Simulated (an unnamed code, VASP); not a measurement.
**ZrSe3: VASP beside the unnamed code**

The input INCAR:

```
ALGO = Normal ; EDIFF = 1E-6
ENCUT = 500 ; GGA = CA
GGA_COMPAT = F ; ISIF = 2
ISMEAR = 0 ; LASPH = T
LCHARG = F ; LREAL = F
LWAVE = F ; NBANDS = 40
NELM = 120 ; PREC = Accurate
SIGMA = 0.01
```

File KPOINTS:

```
k-points
0
Gamma
  4 6 4
```

File POSCAR:

```
ZrSe3
1.0
    5.4109000000      0.0000000000      0.0000000000
    0.0000000000      3.7488000000      0.0000000000
   -1.2294210000      0.0000000000      9.3636350000
Zr Se
2 6
Direct
    0.2850000000      0.2500000000      0.6560000000
    0.7150000000      0.7500000000      0.3440000000
    0.7620000000      0.2500000000      0.5540000000
    0.2380000000      0.7500000000      0.4460000000
    0.4560000000      0.2500000000      0.1740000000
    0.5440000000      0.7500000000      0.8260000000
    0.8880000000      0.2500000000      0.1690000000
    0.1120000000      0.7500000000      0.8310000000
```

Input for the unnamed code:

```yaml
crystal:
  lattice:
    - [5.4109, 0.0, 0.0]
    - [0.0, 3.7488, 0.0]
    - [-1.229421, 0.0, 9.363635]
  atoms:
    - { symbol: Zr, position: [0.285, 0.25, 0.656] }
    - { symbol: Zr, position: [0.715, 0.7500000000000001, 0.344] }
    - { symbol: Se, position: [0.7620000000000001, 0.25, 0.554] }
    - { symbol: Se, position: [0.23800000000000002, 0.7500000000000001, 0.446] }
    - { symbol: Se, position: [0.45600000000000007, 0.25, 0.174] }
    - { symbol: Se, position: [0.544, 0.7500000000000001, 0.826] }
    - { symbol: Se, position: [0.888, 0.25, 0.169] }
    - { symbol: Se, position: [0.112, 0.7500000000000001, 0.831] }
basis:
  ecutwfc: 550.0
kpoints:
  mp_grid:
    grid: [4, 6, 4]
hamiltonian:
  xc: lda
scf:
  occupations:
    method: fixed
output:
  optics:
    de: 0.05
    sigma: 0.2
    scissors: 0.5
    nscf_kmesh:
      grid: [6, 8, 4]
    bands:
      spectra_wanted_up_to: 8.0
```

Alike in both runs: task single point; functional LDA; k mesh 4 × 6 × 4; no spin polarisation.

|  | VASP | unnamed code |
| --- | --- | --- |
| version | VASP 6.6.1 | unnamed code |
| potentials or method | VASP PAW LDA potentials, release 64 (Zr_sv, Se), cutoff 500 eV | plane waves, PAW |
| occupations | gaussian, width 0.01 eV | fixed |
| valence electrons in the cell | 60 | 120 |

```tsv
	VASP	unnamed code	unnamed code less VASP
gap on the k mesh at the Fermi level (eV)	0.29	0.29	-0.003
```

LDA's correlation is that of Perdew and Zunger in VASP and of Perdew and Wang (1992) in the unnamed code. VASP's potentials hold 60 valence electrons a cell and the unnamed code's 120, so a difference there can come from the potentials and not from the codes. The unnamed code's warnings: consumer jobs ram shed.
